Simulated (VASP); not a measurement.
Crystal: CoSi2.

```
Co Si
1.0
     0.00000    2.65642    2.65642
     2.65642    0.00000    2.65642
     2.65642    2.65642    0.00000
Co Si
1 2
Cartesian
  0.0000 0.0000 0.0000
  3.9846 3.9846 3.9846
  1.3282 1.3282 1.3282
```

Program: VASP 6.6.1. Alike in all runs: task single point; no spin polarisation; cell as given; k mesh 7 × 7 × 7; smearing fermi-dirac 0.1 eV.

Order these runs on this cell by their pressure, lowest first.
A. level LDA; potentials or basis VASP PAW LDA potentials, release 64 (Co, Si); cutoff (eV) 600
B. level r2SCAN; potentials or basis VASP PAW PBE potentials, release 64 (Co, Si); cutoff (eV) 660
C. level PBE; potentials or basis VASP PAW PBE potentials, release 64 (Co, Si); cutoff (eV) 600

A (-4.1 GPa), B (0.1 GPa), C (4.9 GPa).

Caveats: an odd number of electrons without spin polarisation forces a metal; a magnetic or distorted state may lie lower; the cell stands under pressure (at least some runs); the cell stands under tension (at least some runs); the PAW data sets were made with another functional, which shifts forces and pressure a little (at least some runs).

Wall time of the runs with 3 atoms in the input: LDA single point, 6.8 s; PBE single point, 31 s; r2SCAN single point, 42 s. They ran on one MPI rank of Intel Xeon 8481C. Launch command: `mpirun -np 1 vasp_std > vasp.out`. The times give a sense of scale, and aren't a controlled comparison. The hosts were shared with other jobs, which can slow a run.
